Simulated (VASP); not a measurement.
# RbP6 (Fm-3m) in VASP: single point with PBE

Aim: the single point of RbP6 with PBE.

Everything below comes from runs of VASP 6.6.1. Logs are shortened: lines on timing, memory, paths and dates and some standing lists are left out, and cuts for length are marked.

## (1) The cell of the first run

The structure is cubic, space group Fm-3m (No. 225). Conventional cell: a = 8.158 Å, b = 8.158 Å, c = 8.158 Å, α = 90.00°, β = 90.00°, γ = 90.00°. Within 3.8 Å of Rb (site symmetry m-3m) lie 12 P at 2.88 Å. Within 3.8 Å of P (site symmetry mmm) lie 2 Rb at 2.88 Å and 8 P at 2.88 Å.

## (2) Single point, PBE

File INCAR:

```
SYSTEM = RbP6
PREC     = Accurate       ! precision mode
ENCUT    = 500            ! plane-wave cutoff, eV
EDIFF    = 1E-6           ! SCF threshold, eV
ISMEAR   = 0              ! smearing method
SIGMA    = 0.1            ! smearing width, eV
LREAL    = .FALSE.        ! projectors in reciprocal space
LASPH    = .TRUE.         ! aspherical terms in the spheres
NELM     = 120            ! most SCF steps
ALGO     = Normal         ! electronic algorithm
ISIF     = 2              ! what is computed and relaxed
LWAVE    = .FALSE.        ! write WAVECAR
LCHARG   = .TRUE.         ! write CHGCAR
GGA      = PE             ! functional
LELF     = .TRUE.         ! ELF
LVHAR    = .TRUE.       
NBANDS   = 28             ! bands
GGA_COMPAT= .FALSE.
```

File KPOINTS:

```
Automatic mesh
0
G
  8 8 8
  0 0 0
```

File POSCAR:

```
RbP6
1.0
    0.0000000000      4.0788711127      4.0788711127
    4.0788711127      0.0000000000      4.0788711127
    4.0788711127      4.0788711127      0.0000000000
Rb P
1 6
Direct
    0.0000000000      0.0000000000      0.0000000000
    0.5000000000      0.5000000000      0.0000000000
    0.5000000000      0.0000000000      0.5000000000
    0.0000000000      0.0000000000      0.5000000000
    0.0000000000      0.5000000000      0.0000000000
    0.0000000000      0.5000000000      0.5000000000
    0.5000000000      0.0000000000      0.0000000000
```

Potentials or basis: VASP PAW PBE potentials, release 64 (Rb_sv, P).

Command:

```
> cat potpaw_PBE.64/Rb_sv/POTCAR potpaw_PBE.64/P/POTCAR > POTCAR
> mpirun -np 1 vasp_std > vasp.out
```

OUTCAR:

```text
SYSTEM = RbP6
   PREC = Accurate
   ENCUT = 500
   EDIFF = 1E-6
   ISMEAR = 0
   LREAL = .FALSE.
   LASPH = .TRUE.
   NELM = 120
   ISIF = 2
   GGA = PE

 ion  position               nearest neighbor table
   1  0.000  0.000  0.000-   4 2.88   5 2.88   7 2.88   3 2.88   4 2.88   6 2.88   2 2.88   5 2.88
                             6 2.88   2 2.88   3 2.88   7 2.88
   2  0.500  0.500  0.000-   5 2.88   7 2.88   3 2.88   6 2.88   1 2.88   3 2.88   7 2.88   1 2.88
                             5 2.88   6 2.88
   3  0.500  0.000  0.500-   4 2.88   7 2.88   1 2.88   2 2.88   7 2.88   2 2.88   6 2.88   1 2.88
                             4 2.88   6 2.88
   4  0.000  0.000  0.500-   1 2.88   3 2.88   6 2.88   1 2.88   5 2.88   7 2.88   5 2.88   6 2.88
                             3 2.88   7 2.88
   5  0.000  0.500  0.000-   1 2.88   2 2.88   6 2.88   4 2.88   6 2.88   1 2.88   4 2.88   7 2.88
                             2 2.88   7 2.88
   6  0.000  0.500  0.500-   4 2.88   5 2.88   1 2.88   2 2.88   5 2.88   1 2.88   3 2.88   4 2.88
                             2 2.88   3 2.88
   7  0.500  0.000  0.000-   1 2.88   2 2.88   3 2.88   3 2.88   4 2.88   2 2.88   5 2.88   1 2.88
                             4 2.88   5 2.88

  LATTYP: Found a face centered cubic cell.
 ALAT       =     8.1577422254

  Lattice vectors:

 A1 = (   0.0000000000,   4.0788711127,   4.0788711127)
 A2 = (   4.0788711127,   0.0000000000,   4.0788711127)
 A3 = (   4.0788711127,   4.0788711127,   0.0000000000)

Analysis of symmetry for initial positions (statically):
=====================================================================
 Subroutine PRICEL returns:
 Original cell was already a primitive cell.

 Routine SETGRP: Setting up the symmetry group for a
 face centered cubic supercell.

 Subroutine GETGRP returns: Found 48 space group operations
 (whereof 48 operations were pure point group operations)
 out of a pool of 48 trial point group operations.

The static configuration has the point symmetry O_h .

Analysis of symmetry for dynamics (positions and initial velocities):
=====================================================================
 Subroutine PRICEL returns:
 Original cell was already a primitive cell.

 Routine SETGRP: Setting up the symmetry group for a
 face centered cubic supercell.

 Subroutine GETGRP returns: Found 48 space group operations
 (whereof 48 operations were pure point group operations)
 out of a pool of 48 trial point group operations.

The dynamic configuration has the point symmetry O_h .

 Subroutine INISYM returns: Found 48 space group operations
 (whereof 48 operations are pure point group operations),
 and found     1 'primitive' translations

----------------------------------------------------------------------------------------

                                     Primitive cell

  volume of cell :     135.7219

  direct lattice vectors                    reciprocal lattice vectors
     0.000000000  4.078871113  4.078871113    -0.122582937  0.122582937  0.122582937
     4.078871113  0.000000000  4.078871113     0.122582937 -0.122582937  0.122582937
     4.078871113  4.078871113  0.000000000     0.122582937  0.122582937 -0.122582937

  length of vectors
     5.768394847  5.768394847  5.768394847     0.212319875  0.212319875  0.212319875

  position of ions in fractional coordinates (direct lattice)
     0.000000000  0.000000000  0.000000000
     0.500000000  0.500000000  0.000000000
     0.500000000  0.000000000  0.500000000
     0.000000000  0.000000000  0.500000000
     0.000000000  0.500000000  0.000000000
     0.000000000  0.500000000  0.500000000
     0.500000000  0.000000000  0.000000000

  ion indices of the primitive-cell ions
   primitive index   ion index
                 1           1
                 2           2
                 3           3
                 4           4
                 5           5
                 6           6
                 7           7

----------------------------------------------------------------------------------------

 KPOINTS: Automatic mesh

Automatic generation of k-mesh.
 Grid dimensions read from file:
 generate k-points for:    8    8    8

 Generating k-lattice:

  Cartesian coordinates                     Fractional coordinates (reciprocal lattice)
    -0.015322867  0.015322867  0.015322867     0.125000000  0.000000000  0.000000000
     0.015322867 -0.015322867  0.015322867     0.000000000  0.125000000  0.000000000
     0.015322867  0.015322867 -0.015322867     0.000000000  0.000000000  0.125000000

  Length of vectors
     0.026539984  0.026539984  0.026539984

  Shift w.r.t. Gamma in fractional coordinates (k-lattice)
     0.000000000  0.000000000  0.000000000

 Subroutine IBZKPT returns following result:
 ===========================================

 Found     29 irreducible k-points:

 Following reciprocal coordinates:
            Coordinates               Weight
  0.000000  0.000000  0.000000      1.000000
  0.125000  0.000000  0.000000      8.000000
  0.250000  0.000000  0.000000      8.000000
  0.375000  0.000000  0.000000      8.000000
  0.500000  0.000000  0.000000      4.000000
  0.125000  0.125000  0.000000      6.000000
[... 16 lines left out ...]
  0.500000  0.250000  0.125000     48.000000
 -0.375000  0.250000  0.125000     24.000000
 [... further k-points ...]
   k-points           NKPTS =     29   k-points in BZ     NKDIM =     29   number of bands    NBANDS=     28
   number of dos      NEDOS =    301   number of ions     NIONS =      7
   total plane-waves  NPLWV =  74088
   dimension x,y,z NGX =    42 NGY =   42 NGZ =   42
   dimension x,y,z NGXF=    84 NGYF=   84 NGZF=   84
   ions per type =               1   6
   NGX,Y,Z   is equivalent  to a cutoff of  12.10, 12.10, 12.10 a.u.
   NGXF,Y,Z  is equivalent  to a cutoff of  24.21, 24.21, 24.21 a.u.
 SYSTEM =  RbP6
   PREC   = accura    normal or accurate (medium, high low for compatibility)
   ISTART =      0    job   : 0-new  1-cont  2-samecut
   ICHARG =      2    charge: 1-file 2-atom 10-const
   ISPIN  =      1    spin polarized calculation?
   LNONCOLLINEAR =      F non collinear calculations
   LSORBIT =      F    spin-orbit coupling
   LASPH  =      T    aspherical Exc in radial PAW
   ENCUT  =  500.0 eV  36.75 Ry    6.06 a.u.  10.52 10.52 10.52*2*pi/ulx,y,z
   NELM   =    120;   NELMIN=  2; NELMDL= -5     # of ELM steps
   EDIFF  = 0.1E-05   stopping-criterion for ELM
   LREAL  =      F    real-space projection
   EDIFFG = 0.1E-04   stopping-criterion for IOM
   NSW    =      0    number of steps for IOM
   IBRION =     -1    ionic relax: 0-MD 1-quasi-New 2-CG
   NFREE  =      0    steps in history (QN), initial steepest desc. (CG)
   ISIF   =      2    stress and relaxation
   ISYM   =      2    0-nonsym 1-usesym 2-fastsym
   POTIM  = 0.5000    time-step for ionic-motion
   TEBEG  =    0.0;   TEEND  =   0.0 temperature during run
   PSTRESS=    0.0 pullay stress
   NELECT =      39.0000    total number of electrons
   NUPDOWN=      -1.0000    fix difference up-down
   EMIN   =  10.00;   EMAX   =-10.00  energy-range for DOS
   EFERMI =   0.00;   METHOD = LEGACY
   ISMEAR =     0;   SIGMA  =   0.10  broadening in eV -4-tet -1-fermi 0-gaus
   EFERMI_NEDOS =   21; number of points for ismear=-14 and -15
   IALGO  =     38    algorithm
   IMIX   =      4    mixing-type and parameters
     AMIX     =   0.40;   BMIX     =  1.00
     AMIX_MAG =   1.60;   BMIX_MAG =  1.00
  volume/ion in A,a.u.               =      19.39       130.84
  Fermi-wavevector in a.u.,A,eV,Ry     =   1.080305  2.041480 15.878800  1.167059
  Thomas-Fermi vector in A             =   2.216293
   LORBIT       =      0    0 simple, 1 ext, 2 COOP (PROOUT), +10 PAW based schemes
   GGA     = PE    functional components
   LHFCALC =     F    Hartree Fock is set to
   AEXX    =    0.0000 exact exchange contribution
   IVDW    =     0    specifies the selected vdW correction
   LEPSILON=     F    determine dielectric tensor
   LRPA    =     F    only Hartree local field effects (RPA)
 non-spin polarized calculation
 Gauss-broadening in eV      SIGMA  =   0.10
  energy-cutoff  :      500.00
  volume of cell :      135.72
 maximum number of plane-waves:      3479
   NGX = 21   NGY = 21   NGZ = 21

 number of electron      38.9999999 magnetization

 Free energy of the ion-electron system (eV)
  ---------------------------------------------------
  ext. energy  EPLUGINS =         0.00000000
  ---------------------------------------------------
  free energy    TOTEN  =       -26.20835247 eV

  energy without entropy =      -26.18336450  energy(sigma->0) =      -26.19585849

 E-fermi :   5.5123     XC(G=0): -10.1526

 val. band max:        5.5082804607   @ k =  -0.3750   0.1250   0.0000
 cond. band min:       5.5132045055   @ k =  -0.3750   0.2500   0.0000
 fundamental gap:      0.0049240448
 Fermi energy:         5.5122546257

 k-point     1 :       0.0000    0.0000    0.0000
  band No.  band energies     occupation
      1     -20.1922      2.00000
      2      -7.5498      2.00000
      3      -5.3255      2.00000
      4      -5.3255      2.00000
      5      -5.3255      2.00000
      6      -4.0878      2.00000
[... 20 lines left out ...]
     27       9.8861      0.00000
     28       9.8862      0.00000

 k-point     2 :       0.1250    0.0000    0.0000
  band No.  band energies     occupation
      1     -20.1911      2.00000
      2      -7.5383      2.00000
      3      -5.4613      2.00000
      4      -5.3978      2.00000
      5      -5.3978      2.00000
      6      -4.0488      2.00000
[... 20 lines left out ...]
     27       9.6602      0.00000
     28       9.7653      0.00000

 k-point     3 :       0.2500    0.0000    0.0000
  band No.  band energies     occupation
      1     -20.1885      2.00000
      2      -7.4946      2.00000
      3      -5.8132      2.00000
      4      -5.5354      2.00000
      5      -5.5354      2.00000
      6      -3.8453      2.00000
[... 20 lines left out ...]
     27       9.2933      0.00000
     28       9.6523      0.00000

 k-point     4 :       0.3750    0.0000    0.0000
  band No.  band energies     occupation
      1     -20.1859      2.00000
      2      -7.4166      2.00000
      3      -6.1787      2.00000
      4      -5.6429      2.00000
      5      -5.6429      2.00000
      6      -3.5472      2.00000
[... 20 lines left out ...]
     27       9.5898      0.00000
     28       9.5898      0.00000

 k-point     5 :       0.5000    0.0000    0.0000
  band No.  band energies     occupation
      1     -20.1848      2.00000
      2      -7.3662      2.00000
      3      -6.3405      2.00000
      4      -5.6816      2.00000
      5      -5.6816      2.00000
      6      -3.4561      2.00000
[... 20 lines left out ...]
     27       9.5722      0.00000
     28       9.5722      0.00000

 k-point     6 :       0.1250    0.1250    0.0000
  band No.  band energies     occupation
      1     -20.1907      2.00000
      2      -7.5355      2.00000
      3      -5.5191      2.00000
      4      -5.5191      2.00000
      5      -5.2462      2.00000
      6      -4.2760      2.00000
[... 463 lines left out ...]
      5      -4.9913      2.00000
      6      -4.8624      2.00000
[... 20 lines left out ...]
     27       9.4084      0.00000
     28       9.6364      0.00000

 k-point    22 :       0.3750    0.2500    0.1250
  band No.  band energies     occupation
      1     -20.1865      2.00000
      2      -7.4474      2.00000
      3      -6.1384      2.00000
      4      -5.7617      2.00000
      5      -5.1733      2.00000
      6      -4.2588      2.00000
[... 20 lines left out ...]
     27       9.2469      0.00000
     28       9.2561      0.00000

 k-point    23 :       0.5000    0.2500    0.1250
  band No.  band energies     occupation
      1     -20.1844      2.00000
      2      -7.3234      2.00000
      3      -6.5258      2.00000
      4      -5.8607      2.00000
      5      -5.1593      2.00000
      6      -3.9826      2.00000
[... 20 lines left out ...]
     27       8.8797      0.00000
     28       9.1778      0.00000

 k-point    24 :      -0.3750    0.2500    0.1250
  band No.  band energies     occupation
      1     -20.1835      2.00000
      2      -7.2122      2.00000
      3      -6.7389      2.00000
      4      -5.9020      2.00000
      5      -5.1687      2.00000
      6      -3.7537      2.00000
[... 20 lines left out ...]
     27       8.8488      0.00000
     28       9.1524      0.00000

 [... further k-points ...]

------------------------ aborting loop because EDIFF is reached ----------------------------------------

  FORCE on cell =-STRESS in cart. coord.  units (eV):
  Direction    XX          YY          ZZ          XY          YZ          ZX
  --------------------------------------------------------------------------------------
  -------------------------------------------------------------------------------------
  Total        0.1244498      0.1244498      0.1244498     -0.0000000     -0.0000000      0.0000000
  in kB        1.4691119      1.4691119      1.4691119     -0.0000000     -0.0000000      0.0000000
  external PRESSURE =       1.4691119 kB  Pullay stress =       0.0000000 kB

 VOLUME and BASIS-vectors are now :
 -----------------------------------------------------------------------------
  energy-cutoff  :      500.00
  volume of cell :      135.72
      direct lattice vectors                 reciprocal lattice vectors
     0.000000000  4.078871113  4.078871113    -0.122582937  0.122582937  0.122582937
     4.078871113  0.000000000  4.078871113     0.122582937 -0.122582937  0.122582937
     4.078871113  4.078871113  0.000000000     0.122582937  0.122582937 -0.122582937

 POSITION                                       TOTAL-FORCE (eV/Angst)
 -----------------------------------------------------------------------------------
      0.00000      0.00000      0.00000         0.000000      0.000000     -0.000000
      2.03944      2.03944      4.07887        -0.000000      0.000000     -0.000000
      2.03944      4.07887      2.03944         0.000000      0.000000     -0.000000
      2.03944      2.03944      0.00000        -0.000000      0.000000     -0.000000
      2.03944      0.00000      2.03944         0.000000      0.000000     -0.000000
      4.07887      2.03944      2.03944         0.000000      0.000000      0.000000
      0.00000      2.03944      2.03944         0.000000     -0.000000      0.000000
 -----------------------------------------------------------------------------------
    total drift:                               -0.000000     -0.000000      0.000000

  FREE ENERGIE OF THE ION-ELECTRON SYSTEM (eV)
  ---------------------------------------------------
  free  energy   TOTEN  =       -26.2083524737 eV

  energy  without entropy=      -26.1833644984  energy(sigma->0) =      -26.19585849
```

Run time: 2.9 min. Hardware: 1 thread of Intel Xeon 8481C, shared host; peak memory 0.29 GiB.

Results:

- Free energy: -26.2084 eV
- Pressure: 0.1 GPa
- Band gap on the k mesh: zero (an odd number of electrons rules out a gap without spin polarisation)

Caveat: an odd number of electrons without spin polarisation forces a metal; a magnetic or distorted state may lie lower.
